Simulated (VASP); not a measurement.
# GdO (F-43m) in VASP: further runs

Runs on GdO. Level: PBE. Tasks: single point.

All numbers are computed with VASP 6.6.1; they aren't measurements. Logs are shortened: lines on timing, memory, paths and dates and some standing lists are left out, and cuts for length are marked.

**1. The cell of the first run**

The structure is cubic, space group F-43m (No. 216). Conventional cell: a = 5.506 Å, b = 5.506 Å, c = 5.506 Å, α = 90.00°, β = 90.00°, γ = 90.00°. Within 3.1 Å of Gd (site symmetry -43m) lie 4 O at 2.38 Å. Within 3.1 Å of O (site symmetry -43m) lie 4 Gd at 2.38 Å.

**2. Single point, PBE (20.86 Å³/atom)**

INCAR reads:

```
  ALGO = Normal
  EDIFF = 1E-6
  ENCUT = 600
  GGA = PE
  GGA_COMPAT = False
  ISIF = 2
  ISMEAR = -1
  LASPH = True
  LCHARG = False
  LMAXMIX = 6
  LREAL = False
  LWAVE = False
  NBANDS = 19
  NELM = 200
  PREC = Accurate
  SIGMA = 0.03
```

KPOINTS reads:

```
k-points
0
Gamma
  12 12 12
```

POSCAR reads:

```
GdO
1.0
    0.0000000000      2.7529546205      2.7529546205
    2.7529546205      0.0000000000      2.7529546205
    2.7529546205      2.7529546205      0.0000000000
Gd O
1 1
Direct
    0.0000000000      0.0000000000      0.0000000000
    0.2500000000      0.2500000000      0.2500000000
```

Potentials or basis: VASP PAW PBE potentials, release 64 (Gd, O).

Started as:

```bash
> cat potpaw_PBE.64/Gd/POTCAR potpaw_PBE.64/O/POTCAR > POTCAR
> mpirun -np 1 vasp_std > vasp.out
```

OUTCAR:

```text
EDIFF = 1E-6
   ENCUT = 600
   GGA = PE
   ISIF = 2
   ISMEAR = -1
   LASPH = True
   LREAL = False
   NELM = 200
   PREC = Accurate

 ion  position               nearest neighbor table
   1  0.000  0.000  0.000-   2 2.38   2 2.38   2 2.38   2 2.38
   2  0.250  0.250  0.250-   1 2.38   1 2.38   1 2.38   1 2.38

  LATTYP: Found a face centered cubic cell.
 ALAT       =     5.5059092410

  Lattice vectors:

 A1 = (   0.0000000000,   2.7529546205,   2.7529546205)
 A2 = (   2.7529546205,   0.0000000000,   2.7529546205)
 A3 = (   2.7529546205,   2.7529546205,   0.0000000000)

Analysis of symmetry for initial positions (statically):
=====================================================================
 Subroutine PRICEL returns:
 Original cell was already a primitive cell.

 Routine SETGRP: Setting up the symmetry group for a
 face centered cubic supercell.

 Subroutine GETGRP returns: Found 24 space group operations
 (whereof 24 operations were pure point group operations)
 out of a pool of 48 trial point group operations.

The static configuration has the point symmetry T_d .

Analysis of symmetry for dynamics (positions and initial velocities):
=====================================================================
 Subroutine PRICEL returns:
 Original cell was already a primitive cell.

 Routine SETGRP: Setting up the symmetry group for a
 face centered cubic supercell.

 Subroutine GETGRP returns: Found 24 space group operations
 (whereof 24 operations were pure point group operations)
 out of a pool of 48 trial point group operations.

The dynamic configuration has the point symmetry T_d .

 Subroutine INISYM returns: Found 24 space group operations
 (whereof 24 operations are pure point group operations),
 and found     1 'primitive' translations

----------------------------------------------------------------------------------------

                                     Primitive cell

  volume of cell :      41.7280

  direct lattice vectors                    reciprocal lattice vectors
     0.000000000  2.752954621  2.752954621    -0.181623045  0.181623045  0.181623045
     2.752954621  0.000000000  2.752954621     0.181623045 -0.181623045  0.181623045
     2.752954621  2.752954621  0.000000000     0.181623045  0.181623045 -0.181623045

  length of vectors
     3.893265761  3.893265761  3.893265761     0.314580341  0.314580341  0.314580341

  position of ions in fractional coordinates (direct lattice)
     0.000000000  0.000000000  0.000000000
     0.250000000  0.250000000  0.250000000

  ion indices of the primitive-cell ions
   primitive index   ion index
                 1           1
                 2           2

----------------------------------------------------------------------------------------

 KPOINTS: k-points

Automatic generation of k-mesh.
 Grid dimensions read from file:
 generate k-points for:   12   12   12

 Generating k-lattice:

  Cartesian coordinates                     Fractional coordinates (reciprocal lattice)
    -0.015135254  0.015135254  0.015135254     0.083333333  0.000000000  0.000000000
     0.015135254 -0.015135254  0.015135254     0.000000000  0.083333333  0.000000000
     0.015135254  0.015135254 -0.015135254     0.000000000  0.000000000  0.083333333

  Length of vectors
     0.026215028  0.026215028  0.026215028

  Shift w.r.t. Gamma in fractional coordinates (k-lattice)
     0.000000000  0.000000000  0.000000000

 Subroutine IBZKPT returns following result:
 ===========================================

 Found     72 irreducible k-points:

 Following reciprocal coordinates:
            Coordinates               Weight
  0.000000  0.000000  0.000000      1.000000
  0.083333  0.000000  0.000000      8.000000
  0.166667  0.000000  0.000000      8.000000
  0.250000  0.000000  0.000000      8.000000
  0.333333  0.000000  0.000000      8.000000
  0.416667  0.000000  0.000000      8.000000
[... 16 lines left out ...]
  0.500000  0.166667  0.000000     24.000000
 -0.416667  0.166667  0.000000     24.000000
 [... further k-points ...]
   k-points           NKPTS =     72   k-points in BZ     NKDIM =     72   number of bands    NBANDS=     19
   number of dos      NEDOS =    301   number of ions     NIONS =      2
   total plane-waves  NPLWV =  32768
   dimension x,y,z NGX =    32 NGY =   32 NGZ =   32
   dimension x,y,z NGXF=    64 NGYF=   64 NGZF=   64
   ions per type =               1   1
   NGX,Y,Z   is equivalent  to a cutoff of  13.66, 13.66, 13.66 a.u.
   NGXF,Y,Z  is equivalent  to a cutoff of  27.33, 27.33, 27.33 a.u.
 SYSTEM =  unknown system
   PREC   = accura    normal or accurate (medium, high low for compatibility)
   ISTART =      0    job   : 0-new  1-cont  2-samecut
   ICHARG =      2    charge: 1-file 2-atom 10-const
   ISPIN  =      1    spin polarized calculation?
   LNONCOLLINEAR =      F non collinear calculations
   LSORBIT =      F    spin-orbit coupling
   LASPH  =      T    aspherical Exc in radial PAW
   ENCUT  =  600.0 eV  44.10 Ry    6.64 a.u.   7.78  7.78  7.78*2*pi/ulx,y,z
   NELM   =    200;   NELMIN=  2; NELMDL= -5     # of ELM steps
   EDIFF  = 0.1E-05   stopping-criterion for ELM
   LREAL  =      F    real-space projection
   EDIFFG = 0.1E-04   stopping-criterion for IOM
   NSW    =      0    number of steps for IOM
   IBRION =     -1    ionic relax: 0-MD 1-quasi-New 2-CG
   NFREE  =      0    steps in history (QN), initial steepest desc. (CG)
   ISIF   =      2    stress and relaxation
   ISYM   =      2    0-nonsym 1-usesym 2-fastsym
   POTIM  = 0.5000    time-step for ionic-motion
   TEBEG  =    0.0;   TEEND  =   0.0 temperature during run
   PSTRESS=    0.0 pullay stress
   NELECT =      24.0000    total number of electrons
   NUPDOWN=      -1.0000    fix difference up-down
   EMIN   =  10.00;   EMAX   =-10.00  energy-range for DOS
   EFERMI =   0.00;   METHOD = LEGACY
   ISMEAR =    -1;   SIGMA  =   0.03  broadening in eV -4-tet -1-fermi 0-gaus
   EFERMI_NEDOS =   21; number of points for ismear=-14 and -15
   IALGO  =     38    algorithm
   IMIX   =      4    mixing-type and parameters
     AMIX     =   0.40;   BMIX     =  1.00
     AMIX_MAG =   1.60;   BMIX_MAG =  1.00
  volume/ion in A,a.u.               =      20.86       140.80
  Fermi-wavevector in a.u.,A,eV,Ry     =   1.361454  2.572774 25.219161  1.853556
  Thomas-Fermi vector in A             =   2.488028
   LORBIT       =      0    0 simple, 1 ext, 2 COOP (PROOUT), +10 PAW based schemes
   GGA     = PE    functional components
   LHFCALC =     F    Hartree Fock is set to
   AEXX    =    0.0000 exact exchange contribution
   IVDW    =     0    specifies the selected vdW correction
   LEPSILON=     F    determine dielectric tensor
   LRPA    =     F    only Hartree local field effects (RPA)
 non-spin polarized calculation
  energy-cutoff  :      600.00
  volume of cell :       41.73
 maximum number of plane-waves:      1411
   NGX = 15   NGY = 15   NGZ = 15

 number of electron      23.9999990 magnetization

 Free energy of the ion-electron system (eV)
  ---------------------------------------------------
  ext. energy  EPLUGINS =         0.00000000
  ---------------------------------------------------
  free energy    TOTEN  =       -14.83085054 eV

  energy without entropy =      -14.70823409  energy(sigma->0) =      -14.76954231

 E-fermi :   3.1940     XC(G=0):  -9.7471

 val. band max:        3.1935910150   @ k =   0.5000   0.2500   0.0833
 cond. band min:       3.1941291595   @ k =   0.3333   0.3333   0.0000
 fundamental gap:      0.0005381445
 Fermi energy:         3.1939863437

 k-point     1 :       0.0000    0.0000    0.0000
  band No.  band energies     occupation
      1     -39.1208      2.00000
      2     -17.0134      2.00000
      3     -17.0134      2.00000
      4     -17.0134      2.00000
      5     -15.5369      2.00000
      6      -1.6537      2.00000
[... 11 lines left out ...]
     18       7.2249      0.00000
     19       8.9012      0.00000

 k-point     2 :       0.0833    0.0000    0.0000
  band No.  band energies     occupation
      1     -39.1184      2.00000
      2     -17.1442      2.00000
      3     -17.0188      2.00000
      4     -17.0188      2.00000
      5     -15.4150      2.00000
      6      -1.7034      2.00000
[... 11 lines left out ...]
     18       7.0887      0.00000
     19       8.7609      0.00000

 k-point     3 :       0.1667    0.0000    0.0000
  band No.  band energies     occupation
      1     -39.1116      2.00000
      2     -17.4292      2.00000
      3     -17.0335      2.00000
      4     -17.0335      2.00000
      5     -15.1563      2.00000
      6      -1.7756      2.00000
[... 11 lines left out ...]
     18       6.8551      0.00000
     19       8.3628      0.00000

 k-point     4 :       0.2500    0.0000    0.0000
  band No.  band energies     occupation
      1     -39.1023      2.00000
      2     -17.7314      2.00000
      3     -17.0535      2.00000
      4     -17.0535      2.00000
      5     -14.8948      2.00000
      6      -1.7626      2.00000
[... 11 lines left out ...]
     18       6.7244      0.00000
     19       7.9187      0.00000

 k-point     5 :       0.3333    0.0000    0.0000
  band No.  band energies     occupation
      1     -39.0930      2.00000
      2     -17.9807      2.00000
      3     -17.0733      2.00000
      4     -17.0733      2.00000
      5     -14.6918      2.00000
      6      -1.6463      2.00000
[... 11 lines left out ...]
     18       6.7538      0.00000
     19       7.5134      0.00000
[... 334 lines left out ...]
      2     -17.9185      2.00000
      3     -17.1289      2.00000
      4     -17.1107      2.00000
      5     -14.6529      2.00000
      6      -1.9448      2.00000
[... 11 lines left out ...]
     18       7.5984      0.00000
     19       8.2751      0.00000

 k-point    22 :       0.4167    0.1667    0.0000
  band No.  band energies     occupation
      1     -39.0854      2.00000
      2     -18.0863      2.00000
      3     -17.1725      2.00000
      4     -17.1235      2.00000
      5     -14.4997      2.00000
      6      -1.7893      2.00000
[... 11 lines left out ...]
     18       7.4936      0.00000
     19       8.1419      0.00000

 k-point    23 :       0.5000    0.1667    0.0000
  band No.  band energies     occupation
      1     -39.0806      2.00000
      2     -18.1806      2.00000
      3     -17.2103      2.00000
      4     -17.1245      2.00000
      5     -14.4125      2.00000
      6      -1.6101      2.00000
[... 11 lines left out ...]
     18       7.2351      0.00000
     19       8.1592      0.00000

 k-point    24 :      -0.4167    0.1667    0.0000
  band No.  band energies     occupation
      1     -39.0800      2.00000
      2     -18.1896      2.00000
      3     -17.2303      2.00000
      4     -17.1135      2.00000
      5     -14.4005      2.00000
      6      -1.4935      2.00000
[... 11 lines left out ...]
     18       6.8444      0.00000
     19       8.1163      0.00000

 [... further k-points ...]
[... 5 lines left out ...]
  --------------------------------------------------------------------------------------
  -------------------------------------------------------------------------------------
  Total       -2.1148637     -2.1148637     -2.1148637      0.0000000      0.0000000      0.0000000
  in kB      -81.2018282    -81.2018282    -81.2018282      0.0000000      0.0000000      0.0000000
  external PRESSURE =     -81.2018282 kB  Pullay stress =       0.0000000 kB

 VOLUME and BASIS-vectors are now :
 -----------------------------------------------------------------------------
  energy-cutoff  :      600.00
  volume of cell :       41.73
      direct lattice vectors                 reciprocal lattice vectors
     0.000000000  2.752954621  2.752954621    -0.181623045  0.181623045  0.181623045
     2.752954621  0.000000000  2.752954621     0.181623045 -0.181623045  0.181623045
     2.752954621  2.752954621  0.000000000     0.181623045  0.181623045 -0.181623045

 POSITION                                       TOTAL-FORCE (eV/Angst)
 -----------------------------------------------------------------------------------
      0.00000      0.00000      0.00000        -0.000000     -0.000000     -0.000000
      1.37648      1.37648      1.37648         0.000000      0.000000      0.000000
 -----------------------------------------------------------------------------------
    total drift:                                0.000000      0.000000      0.000000

  FREE ENERGIE OF THE ION-ELECTRON SYSTEM (eV)
  ---------------------------------------------------
  free  energy   TOTEN  =       -14.8308505391 eV

  energy  without entropy=      -14.7082340903  energy(sigma->0) =      -14.76954231
```

Wall time 2.2 min (1 thread of Intel Xeon 8481C, shared host); peak memory 0.24 GiB.

Results:

```yaml
Free_energy: -14.8309 eV
Pressure: -8.1 GPa
Band_gap_on_the_k_mesh: zero (bands 12 and 13 overlap by 0.03 eV)
```

Levels at points of the mesh, in eV from the Fermi level:
```csv
k point,band 9,band 10,band 11,band 12,band 13,band 14,band 15,band 16
"(0.00, 0.00, 0.00)",-1.62,-0.06,-0.06,-0.06,0.11,0.11,0.11,0.23
"(0.50, 0.00, 0.00)",-0.41,-0.18,0.00,0.00,0.01,0.01,0.12,1.68
"(0.50, 0.50, 0.00)",-0.27,-0.13,-0.05,-0.05,-0.03,0.13,0.13,0.76
```

Caveat: the cell stands under tension; spin-orbit coupling is left out, which moves the levels of the heavy elements; the run has no spin polarisation; semilocal functionals describe open f shells poorly, which spoils levels, moments and volumes. Spin polarisation is off, so any magnetic state and its effect on volume and gap are missing.

(Continued in part 2 of 2.)
